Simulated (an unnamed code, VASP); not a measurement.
# One calculation of MgO2, two programs

INCAR

```
ALGO     = Normal         # electronic algorithm
EDIFF    = 1E-6           # SCF threshold, eV
ENCUT    = 840            # plane-wave cutoff, eV
GGA      = PS             # functional
GGA_COMPAT= False        
ISIF     = 2              # what is computed and relaxed
ISMEAR   = 0              # smearing method
LASPH    = True           # aspherical terms in the spheres
LCHARG   = False          # write CHGCAR
LREAL    = False          # projectors in reciprocal space
LWAVE    = False          # write WAVECAR
NBANDS   = 18             # bands
NELM     = 120            # most SCF steps
PREC     = Accurate       # precision mode
SIGMA    = 0.05           # smearing width, eV
```

KPOINTS

```
k-points
0
Gamma
  12 12 12
```

Contents of POSCAR:

```
MgO2
1.0
    1.7331418973      1.0006299410      3.3542197199
   -1.7331418973      1.0006299410      3.3542197199
    0.0000000000     -2.0012598819      3.3542197199
Mg O
1 2
Direct
    0.0000000000      0.0000000000      0.0000000000
    0.4287860000      0.4287860000      0.4287860000
    0.5712140000      0.5712140000      0.5712140000
```

Input for the unnamed code:

```yaml
crystal:
  lattice:
    - [1.7331418973, 1.000629941, 3.3542197199]
    - [-1.7331418973, 1.000629941, 3.3542197199]
    - [0.0, -2.0012598819, 3.3542197199]
  atoms:
    - { symbol: Mg, position: [0.0, 0.0, 0.0] }
    - { symbol: O, position: [0.428786, 0.428786, 0.428786] }
    - { symbol: O, position: [0.571214, 0.571214, 0.571214] }
basis:
  ecutwfc: 420
kpoints:
  mp_grid: { grid: [12, 12, 12] }
hamiltonian:
  xc: pbesol
scf:
  occupations: { method: gaussian, width: 0.05 }
output:
  forces: true
  stress: true
  eigenvalues: true
```

Change from the starting cell: strain +0.080 along x and y, -0.040 along z, atoms carried along.

Alike in both runs: task single point; functional PBEsol; k mesh 12 × 12 × 12; occupations gaussian, width 0.05 eV; no spin polarisation.

|  | VASP | unnamed code |
| --- | --- | --- |
| version | VASP 6.6.1 | unnamed code |
| potentials or method | VASP PAW PBE potentials, release 64 (Mg_sv, O) | scalar-relativistic, plane waves, PAW |
| plane-wave cutoff (eV) | 840 | 420 |
| valence electrons in the cell | 22 | 22 |

The unnamed code gave:

```
gap on the k mesh at the Fermi level (eV)                     : 2.39
least direct gap on the mesh (eV)                             : 2.64
pressure (GPa)                                                : -9.3
traceless stress, the component that is largest in VASP (GPa) : 19.36
rms of the force components (eV/Å)                            : 0.847
```

Problem. Estimate VASP's values.

Solution. gap on the k mesh at the Fermi level (eV): 2.38; least direct gap on the mesh (eV): 2.63; pressure (GPa): -8.9; traceless stress, the component that is largest in VASP (GPa): 20.27; rms of the force components (eV/Å): 0.938.

VASP's potentials were made for PBE, not for PBEsol. Atom by atom the forces differ by 0.091 eV/Å (rms over components). With one functional, cell and mesh, what is left measures potentials, basis and numerics.

How long it took:

|  | unnamed code | VASP |
| --- | --- | --- |
| wall time | 2.4 s | not given |
| run on | 1 thread | 1 core |
| processor | not recorded | Intel Xeon Platinum 8259CL (Skylake/Cascade Lake) |
| launch command | `dft run input.yaml --threads 1 --pin off --max-ram 1228MiB --backend cpu --events-out ev --progress --plain --runs-dir out` | `mpirun -np 1 vasp_std > vasp.out` |

Each run was timed once on a host shared with other jobs, which can slow it. A time includes anything else that the run computed. The unnamed code was a development build. These times show the scale of the cost.
